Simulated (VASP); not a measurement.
# Li2SiS3 (Cmc2_1) in VASP: single point with PBE

Aim: the single point of Li2SiS3 with PBE.

Program: VASP 6.6.1. These are calculated values, not measurements. Logs are shortened: lines on timing, memory, paths and dates and some standing lists are left out, and cuts for length are marked.

## 1. The cell of the first run

The structure is orthorhombic, space group Cmc2_1 (No. 36). Conventional cell: a = 11.678 Å, b = 6.804 Å, c = 6.016 Å, α = 90.00°, β = 90.00°, γ = 90.00°. Li (site symmetry 1) has 4 S at 2.42 to 2.53 Å within 3.2 Å. Si (site symmetry m) has 4 S at 2.09 to 2.24 Å within 2.8 Å. Within 2.8 Å of S (site symmetry 1) lie 1 Si at 2.09 Å and 3 Li at 2.42 to 2.45 Å. S (site symmetry m) has 2 Si at 2.21 to 2.24 Å and 2 Li at 2.53 Å within 2.9 Å.

## 2. Single point, PBE

The input, INCAR:

```
PREC     = Accurate       # precision mode
ENCUT    = 750            # plane-wave cutoff, eV
EDIFF    = 1E-6           # SCF threshold, eV
ISMEAR   = 0              # smearing method
SIGMA    = 0.02           # smearing width, eV
LREAL    = False          # projectors in reciprocal space
LASPH    = True           # aspherical terms in the spheres
NELM     = 120            # most SCF steps
ALGO     = Normal         # electronic algorithm
ISIF     = 2              # what is computed and relaxed
LWAVE    = False          # write WAVECAR
LCHARG   = True           # write CHGCAR
GGA      = PE             # functional
LELF     = True           # ELF
LVHAR    = True         
NBANDS   = 40             # bands
GGA_COMPAT= False
```

The input, KPOINTS:

```
regular mesh
0
Gamma
  4 4 4
```

The input, POSCAR:

```
Li2SiS3
1.0
    5.8390113988     -3.4019983296      0.0000000000
    5.8390113988      3.4019983296      0.0000000000
    0.0000000000      0.0000000000      6.0156986263
Li Si S
4 2 6
Direct
    0.1806782666      0.4888024095      0.0101496763
    0.8193217334      0.5111975905      0.5101496763
    0.4888024095      0.1806782666      0.5101496763
    0.5111975905      0.8193217334      0.0101496763
    0.8358527765      0.1641472235      0.9962283445
    0.1641472235      0.8358527765      0.4962283445
    0.1553432214      0.5408243962      0.4099668471
    0.8446567786      0.4591756038      0.9099668471
    0.5408243962      0.1553432214      0.9099668471
    0.4591756038      0.8446567786      0.4099668471
    0.8603568507      0.1396431493      0.3683366136
    0.1396431493      0.8603568507      0.8683366136
```

Potentials or basis: VASP PAW PBE potentials, release 64 (Li_sv, Si, S).

Launch:

```console
> cat potpaw_PBE.64/Li_sv/POTCAR potpaw_PBE.64/Si/POTCAR potpaw_PBE.64/S/POTCAR > POTCAR
> mpirun -np 1 vasp_std > vasp.out
```

OUTCAR:

```text
PREC = Accurate
   ENCUT = 750
   EDIFF = 1E-6
   ISMEAR = 0
   LREAL = False
   LASPH = True
   NELM = 120
   ISIF = 2
   GGA = PE

 ion  position               nearest neighbor table
   1  0.181  0.489  0.010-   7 2.42   9 2.44   8 2.45  12 2.53
   2  0.819  0.511  0.510-   8 2.42  10 2.44   7 2.45  11 2.53
   3  0.489  0.181  0.510-   9 2.42   7 2.44  10 2.45  11 2.53
   4  0.511  0.819  0.010-  10 2.42   8 2.44   9 2.45  12 2.53
   5  0.836  0.164  0.996-   8 2.09   9 2.09  12 2.21  11 2.24
   6  0.164  0.836  0.496-   7 2.09  10 2.09  11 2.21  12 2.24
   7  0.155  0.541  0.410-   6 2.09   1 2.42   3 2.44   2 2.45
   8  0.845  0.459  0.910-   5 2.09   2 2.42   4 2.44   1 2.45
   9  0.541  0.155  0.910-   5 2.09   3 2.42   1 2.44   4 2.45
  10  0.459  0.845  0.410-   6 2.09   4 2.42   2 2.44   3 2.45
  11  0.860  0.140  0.368-   6 2.21   5 2.24   2 2.53   3 2.53
  12  0.140  0.860  0.868-   5 2.21   6 2.24   1 2.53   4 2.53

  LATTYP: Found a base centered orthorhombic cell.
 ALAT       =     6.8039966592
 B/A-ratio  =     1.7163475208
 C/A-ratio  =     0.8841419136

  Lattice vectors:

 A1 = (  -5.8390113988,  -3.4019983296,   0.0000000000)
 A2 = (   5.8390113988,  -3.4019983296,   0.0000000000)
 A3 = (   0.0000000000,   0.0000000000,   6.0156986263)

Analysis of symmetry for initial positions (statically):
=====================================================================
 Subroutine PRICEL returns:
 Original cell was already a primitive cell.

 Routine SETGRP: Setting up the symmetry group for a
 base centered orthorhombic supercell.

 Subroutine GETGRP returns: Found  4 space group operations
 (whereof  2 operations were pure point group operations)
 out of a pool of  8 trial point group operations.

The static configuration has the point symmetry C_1h.
 The point group associated with its full space group is C_2v.

Analysis of symmetry for dynamics (positions and initial velocities):
=====================================================================
 Subroutine PRICEL returns:
 Original cell was already a primitive cell.

 Routine SETGRP: Setting up the symmetry group for a
 base centered orthorhombic supercell.

 Subroutine GETGRP returns: Found  4 space group operations
[... 126 lines left out ...]
   ISIF   =      2    stress and relaxation
   ISYM   =      2    0-nonsym 1-usesym 2-fastsym
   POTIM  = 0.5000    time-step for ionic-motion
   TEBEG  =    0.0;   TEEND  =   0.0 temperature during run
   PSTRESS=    0.0 pullay stress
   NELECT =      56.0000    total number of electrons
   NUPDOWN=      -1.0000    fix difference up-down
   EMIN   =  10.00;   EMAX   =-10.00  energy-range for DOS
   EFERMI =   0.00;   METHOD = LEGACY
   ISMEAR =     0;   SIGMA  =   0.02  broadening in eV -4-tet -1-fermi 0-gaus
   EFERMI_NEDOS =   21; number of points for ismear=-14 and -15
   IALGO  =     38    algorithm
   IMIX   =      4    mixing-type and parameters
     AMIX     =   0.40;   BMIX     =  1.00
     AMIX_MAG =   1.60;   BMIX_MAG =  1.00
  volume/ion in A,a.u.               =      19.92       134.40
  Fermi-wavevector in a.u.,A,eV,Ry     =   1.009271  1.907245 13.859267  1.018627
  Thomas-Fermi vector in A             =   2.142189
   LORBIT       =      0    0 simple, 1 ext, 2 COOP (PROOUT), +10 PAW based schemes
   GGA     = PE    functional components
   LHFCALC =     F    Hartree Fock is set to
   AEXX    =    0.0000 exact exchange contribution
   IVDW    =     0    specifies the selected vdW correction
   LEPSILON=     F    determine dielectric tensor
   LRPA    =     F    only Hartree local field effects (RPA)
 non-spin polarized calculation
 Gauss-broadening in eV      SIGMA  =   0.02
  energy-cutoff  :      750.00
  volume of cell :      239.00
 maximum number of plane-waves:     11168
   NGX = 31   NGY = 31   NGZ = 27

 number of electron      55.9999990 magnetization

 Free energy of the ion-electron system (eV)
  ---------------------------------------------------
  ext. energy  EPLUGINS =         0.00000000
  ---------------------------------------------------
  free energy    TOTEN  =       -56.03600315 eV

  energy without entropy =      -56.03600315  energy(sigma->0) =      -56.03600315

 E-fermi :   2.0608     XC(G=0):  -8.4176

 val. band max:        1.9595021613   @ k =   0.0000   0.0000   0.5000
 cond. band min:       5.1535072486   @ k =   0.5000   0.2500   0.2500
 fundamental gap:      3.1940050872
 Fermi energy:         2.0607956597

 k-point     1 :       0.0000    0.0000    0.0000
  band No.  band energies     occupation
      1     -42.2935      2.00000
      2     -42.2924      2.00000
      3     -42.2922      2.00000
      4     -42.2921      2.00000
      5     -11.6232      2.00000
      6     -10.1096      2.00000
[... 892 lines left out ...]
     39       9.2710      0.00000
     40       9.2710      0.00000

------------------------ aborting loop because EDIFF is reached ----------------------------------------

  FORCE on cell =-STRESS in cart. coord.  units (eV):
  Direction    XX          YY          ZZ          XY          YZ          ZX
  --------------------------------------------------------------------------------------
  -------------------------------------------------------------------------------------
  Total       -0.2793833     -0.2455408     -0.1974193      0.0000000      0.0000000      0.0000000
  in kB       -1.8729299     -1.6460568     -1.3234597      0.0000000      0.0000000      0.0000000
  external PRESSURE =      -1.6141488 kB  Pullay stress =       0.0000000 kB

 VOLUME and BASIS-vectors are now :
 -----------------------------------------------------------------------------
  energy-cutoff  :      750.00
  volume of cell :      239.00
      direct lattice vectors                 reciprocal lattice vectors
     5.839011399 -3.401998330  0.000000000     0.085630934 -0.146972441  0.000000000
     5.839011399  3.401998330  0.000000000     0.085630934  0.146972441  0.000000000
     0.000000000  0.000000000  6.015698626     0.000000000  0.000000000  0.166231732

 POSITION                                       TOTAL-FORCE (eV/Angst)
 -----------------------------------------------------------------------------------
      3.90911      1.04824      0.06106         0.000209      0.000078      0.000967
      7.76892     -1.04824      3.06891        -0.000209     -0.000078      0.000967
      3.90911     -1.04824      3.06891         0.000209     -0.000078      0.000967
      7.76892      1.04824      0.06106        -0.000209      0.000078      0.000967
      5.83901     -2.28514      5.99301        -0.000000      0.010072     -0.010768
      5.83901      2.28514      2.98516        -0.000000     -0.010072     -0.010768
      4.06493      1.31141      2.46624         0.029904      0.015681      0.006750
      7.61309     -1.31141      5.47409        -0.029904     -0.015681      0.006750
      4.06493     -1.31141      5.47409         0.029904     -0.015681      0.006750
      7.61309      1.31141      2.46624        -0.029904      0.015681      0.006750
      5.83901     -2.45187      2.21580        -0.000000     -0.020799     -0.004668
      5.83901      2.45187      5.22365        -0.000000      0.020799     -0.004668
 -----------------------------------------------------------------------------------
    total drift:                                0.000000      0.000000      0.001013

  FREE ENERGIE OF THE ION-ELECTRON SYSTEM (eV)
  ---------------------------------------------------
  free  energy   TOTEN  =       -56.0360031492 eV

  energy  without entropy=      -56.0360031492  energy(sigma->0) =      -56.03600315
```

OSZICAR:

```text
N       E                     dE             d eps       ncg     rms          rms(c)
DAV:   1     0.414948835095E+03    0.41495E+03   -0.28212E+04  1680   0.169E+03
DAV:   2    -0.611549063015E+01   -0.42106E+03   -0.39920E+03  2056   0.329E+02
DAV:   3    -0.528028060254E+02   -0.46687E+02   -0.46403E+02  2432   0.951E+01
DAV:   4    -0.573201536535E+02   -0.45173E+01   -0.44934E+01  3032   0.274E+01
DAV:   5    -0.579774509223E+02   -0.65730E+00   -0.65719E+00  2568   0.657E+00    0.152E+01
DAV:   6    -0.561185014310E+02    0.18589E+01   -0.32982E+00  2048   0.716E+00    0.115E+01
DAV:   7    -0.560280681333E+02    0.90433E-01   -0.18009E+00  2216   0.463E+00    0.471E+00
DAV:   8    -0.560283672322E+02   -0.29910E-03   -0.26217E-01  2160   0.204E+00    0.149E+00
DAV:   9    -0.560332497828E+02   -0.48826E-02   -0.40042E-02  2136   0.869E-01    0.374E-01
DAV:  10    -0.560346996416E+02   -0.14499E-02   -0.32981E-03  2648   0.231E-01    0.256E-01
DAV:  11    -0.560359534117E+02   -0.12538E-02   -0.15392E-03  2024   0.169E-01    0.637E-02
DAV:  12    -0.560359448972E+02    0.85146E-05   -0.13194E-04  2384   0.459E-02    0.391E-02
DAV:  13    -0.560359927105E+02   -0.47813E-04   -0.74815E-05  2040   0.353E-02    0.148E-02
DAV:  14    -0.560360017262E+02   -0.90157E-05   -0.16353E-05  2176   0.159E-02    0.158E-02
DAV:  15    -0.560360027442E+02   -0.10179E-05   -0.15415E-06  1656   0.625E-03    0.978E-03
DAV:  16    -0.560360031492E+02   -0.40504E-06   -0.25745E-06  1792   0.579E-03
   1 F= -.56036003E+02 E0= -.56036003E+02  d E =-.255415E-14
```

It took 11 min on 1 thread of Intel Xeon 8481C, shared host; peak memory 0.62 GiB.

What came out:

* Free energy: -56.0360 eV
* Pressure: -0.2 GPa
* Largest force: 0.034 eV/Å
* Band gap on the k mesh: 3.19 eV (least direct gap 3.21 eV)

Forces on the atoms (eV/Å):
```
Li   0.000  0.000  0.001
Li   0.000  0.000  0.001
Li   0.000  0.000  0.001
Li   0.000  0.000  0.001
Si   0.000  0.010 -0.011
Si   0.000 -0.010 -0.011
S    0.030  0.016  0.007
S   -0.030 -0.016  0.007
S    0.030 -0.016  0.007
S   -0.030  0.016  0.007
S    0.000 -0.021 -0.005
S    0.000  0.021 -0.005
```

Levels at points of the mesh, in eV from the valence-band top:
| k point | band 25 | band 26 | band 27 | band 28 | band 29 | band 30 | band 31 | band 32 |
| --- | --- | --- | --- | --- | --- | --- | --- | --- |
| (0.00, 0.00, 0.00) | -0.55 | -0.51 | -0.48 | -0.18 | 3.64 | 3.69 | 4.41 | 4.54 |
| (0.50, 0.00, 0.00) | -0.62 | -0.51 | -0.43 | -0.26 | 3.72 | 3.76 | 4.51 | 4.73 |
| (0.50, 0.50, 0.00) | -0.76 | -0.71 | -0.29 | -0.15 | 3.65 | 3.79 | 4.44 | 4.75 |
| (0.00, 0.00, 0.50) | -0.67 | -0.67 | 0.00 | 0.00 | 3.21 | 3.21 | 4.85 | 4.85 |
| (0.50, 0.00, 0.50) | -0.53 | -0.53 | -0.40 | -0.40 | 3.41 | 3.41 | 4.33 | 4.33 |
| (0.50, 0.50, 0.50) | -0.66 | -0.66 | -0.26 | -0.26 | 3.30 | 3.30 | 4.50 | 4.50 |
